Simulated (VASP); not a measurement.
Write the native input for VASP 6.6.1 that does the following.

| Property | Result |
| --- | --- |
| Task | single point |
| Functional | PBE |
| Potentials or basis | VASP PAW PBE potentials, release 64 (Nb_sv, P, S, Ba_sv, Zn) |
| Cutoff | 400 eV |
| k mesh | 2 × 4 × 2 |
| Occupations | fermi-dirac, width 0.1 eV |
| Spin | no spin polarisation |
| Dipole correction | no |
| Further INCAR settings | ALGO = Normal; EDIFF = 1e-06; NBANDS = 57 |

The structure of BaNb2Zn2P4S2 (an interface model) lies in POSCAR:

```
BaNb2Zn2P4S2
1.0
   -6.7086850000     -0.3433740000     -0.1663010000
   -0.7997080000      3.6105250000     -0.0193240000
   -0.2062470000     -0.0117500000     -8.5852030000
Nb P S Ba Zn
2 4 2 1 2
Direct
    0.6969242053      0.9485510456      0.7186052569
    0.1200708106      0.7372535037      0.8223839806
    0.8375103485      0.3843787401      0.9053423031
    0.9697615762      0.3143922220      0.6486013627
    0.5032080530      0.4438902689      0.1036043367
    0.1733816980      0.0934238158      0.4478515101
    0.4085612467      0.0819426799      0.8928327491
    0.4265966001      0.6003740557      0.6376473486
    0.8492582041      0.7759414748      0.2769282472
    0.3946115051      0.4945062135      0.3892524002
    0.2991890017      0.0391354038      0.1460110282
```

These files were run (other wordings do the same):

INCAR

```
ALGO = Normal ; EDIFF = 1E-6
ENCUT = 400 ; GGA = PE
GGA_COMPAT = F ; ISIF = 2
ISMEAR = -1 ; LASPH = T
LCHARG = F ; LREAL = F
LWAVE = F ; NBANDS = 57
NELM = 120 ; PREC = Accurate
SIGMA = 0.1
```

KPOINTS

```
k-points
0
Gamma
  2 4 2
```

Potentials or basis: VASP PAW PBE potentials, release 64 (Nb_sv, P, S, Ba_sv, Zn).

The run is started by

```console
$ cat potpaw_PBE.64/Nb_sv/POTCAR potpaw_PBE.64/P/POTCAR potpaw_PBE.64/S/POTCAR potpaw_PBE.64/Ba_sv/POTCAR potpaw_PBE.64/Zn/POTCAR > POTCAR
$ mpirun -np 1 vasp_std > vasp.out
```

It gave:

```json
{
  "Pressure": "5.0 GPa",
  "Largest force": "2.346 eV/Å",
  "Band gap on the k mesh": "zero (bands 46 and 47 overlap by 0.13 eV)"
}
```

Caveat: the k points lie up to 0.47 Å⁻¹ apart; spin-orbit coupling is left out, which moves the levels of the heavy elements.

Wall time 2.1 min on 1 thread of Intel(R) Xeon(R) Processor (Emerald Rapids), with other jobs on the host, peak memory 0.3 GiB.
